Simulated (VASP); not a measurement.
A run of VASP 6.6.1 is set up as follows.

The input INCAR:

```
ALGO = Normal
EDIFF = 1E-6
ENCUT = 600
GGA = CA
GGA_COMPAT = False
ISIF = 2
ISMEAR = 0
LASPH = True
LCHARG = True
LELF = True
LREAL = False
LVHAR = True
LWAVE = False
NBANDS = 24
NELM = 120
PREC = Accurate
SIGMA = 0.05
```

Contents of KPOINTS:

```
k-points
0
Gamma
  5 5 5
```

POSCAR

```
Re3Au
1.0
    3.8791558894      0.0000000000      0.0000000000
    0.0000000000      3.8791558894      0.0000000000
    0.0000000000      0.0000000000      3.8791558894
Re Au
3 1
Direct
    0.0000000000      0.0000000000      0.0000000000
    0.0000000000      0.5000000000      0.5000000000
    0.5000000000      0.0000000000      0.5000000000
    0.5000000000      0.5000000000      0.0000000000
```

Potentials or basis: VASP PAW LDA potentials, release 64 (Re, Au).

Run with:

```sh
$ cat potpaw_LDA.64/Re/POTCAR potpaw_LDA.64/Au/POTCAR > POTCAR
$ mpirun -np 1 vasp_std > vasp.out
```

Problem. Predict the band gap on the k mesh.

Solution. Zero (bands 16 and 17 overlap by 2.21 eV).

Problem. Predict the pressure.

Solution. 1.4 GPa.

Caveat: spin-orbit coupling is left out, which moves the levels of the heavy elements.

Run time: the LDA single point behind this (4 atoms in its input) took 14 s (wall time) on one MPI rank of Intel Xeon 8481C. The host was shared with other jobs, which can slow a run.
